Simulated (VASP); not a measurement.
Here is a VASP 6.6.1 calculation.

INCAR

```
SYSTEM = InSe
  PREC = Accurate
  ENCUT = 400
  EDIFF = 1E-6
  ISMEAR = 0
  SIGMA = 0.03
  LREAL = .FALSE.
  LASPH = .TRUE.
  NELM = 120
  ALGO = Normal
  ISIF = 2
  LWAVE = .FALSE.
  LCHARG = .TRUE.
  LDIPOL = .TRUE.
  IDIPOL = 3
  DIPOL = 0.5 0.5 0.500
  GGA = PS
  IVDW = 12
  LELF = .TRUE.
  LVHAR = .TRUE.
  LVACPOTAV = .TRUE.
  NBANDS = 27
  GGA_COMPAT = .FALSE.
  NELMDL = -8
```

KPOINTS

```
regular mesh
0
G
  12 12 1
  0 0 0
```

Contents of POSCAR:

```
InSe
1.0
    4.0500000000      0.0000000000      0.0000000000
   -2.0250000000      3.5074028853      0.0000000000
    0.0000000000      0.0000000000     19.3600000000
Se In
2 2
Direct
    0.6666670000      0.3333330000      0.3615702479
    0.6666670000      0.3333330000      0.6384297521
    0.3333330000      0.6666670000      0.4276859504
    0.3333330000      0.6666670000      0.5723140496
```

Potentials or basis: VASP PAW PBE potentials, release 64 (Se, In_d).

The run is started by

```bash
$ cat potpaw_PBE.64/Se/POTCAR potpaw_PBE.64/In_d/POTCAR > POTCAR
$ mpirun -np 1 vasp_std > vasp.out
```

Problem. Predict the largest force.

Solution. 0.213 eV/Å.

Problem. Estimate the band gap on the k mesh.

Solution. 1.45 eV (least direct gap 1.53 eV).

Problem. What does it give for the dispersion energy per atom?

Solution. -0.199 eV.

Forces on the atoms (eV/Å):
```
Se   0.000  0.000  0.213
Se   0.000  0.000 -0.213
In   0.000  0.000  0.000
In   0.000  0.000  0.000
```

Caveat: the PAW data sets were made with another functional, which shifts forces and pressure a little; spin-orbit coupling is left out, which moves the levels of the heavy elements.

Cost: the PBEsol+D3(BJ) single point behind this (4 atoms in its input) took 3.7 min of wall time on one MPI rank of Intel Xeon 8481C. The host was shared with other jobs.
